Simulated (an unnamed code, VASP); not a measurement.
## Re2C3: VASP beside the unnamed code

```
Re C
1.0
     4.33707    0.00000    0.00000
     0.00000    4.33707    0.00000
     0.00000    0.00000    4.33707
Re C
2 3
Direct
  0.50000 0.50000 0.50000
  0.00000 0.00000 0.00000
  0.50000 0.00000 0.00000
  0.00000 0.50000 0.00000
  0.00000 0.00000 0.50000
```

Alike in both runs: task relaxation of cell and atoms; functional PBE; k mesh 4 × 4 × 4; occupations gaussian, width 0.1 eV; no spin polarisation.

|  | VASP | unnamed code |
| --- | --- | --- |
| version | VASP 6.6.1 | unnamed code |
| potentials or method | VASP PAW PBE potentials, release 64 (Re, C), cutoff 600 eV | scalar-relativistic, plane waves, PAW |
| valence electrons in the cell | 26 | 42 |

|  | VASP | unnamed code | unnamed code less VASP |
| --- | --- | --- | --- |
| gap on the k mesh at the Fermi level, each at its own relaxed structure (eV) | none | none | - |
| relaxed volume (Å³/atom) | 12.22 | 12.11 | -0.111 |
| relaxed cell length with the largest relative difference (Å) | 3.938 | 3.926 | -0.0120 |

A gap of «none» marks a metal or a gap that the smearing closes. VASP's potentials hold 26 valence electrons a cell and the unnamed code's 42, so a difference there can come from the potentials and not from the codes.

The k mesh is coarse, so the values compare programs but aren't converged. Neither program's run includes spin-orbit coupling. Noted on VASP's run: the volume moved by over 15 %.

Run times:

- unnamed code: 9.8 s of wall time on 1 thread of an Arm Neoverse V1, started by `dft run input.yaml --threads 1 --pin off --max-ram 2048MiB --backend cpu --events-out ev --progress --plain --runs-dir out`.

Each time is that of a single run on a host shared with other jobs, which can slow it. The unnamed code's time covers its whole relaxation, of 7 steps. The unnamed code was a development build.
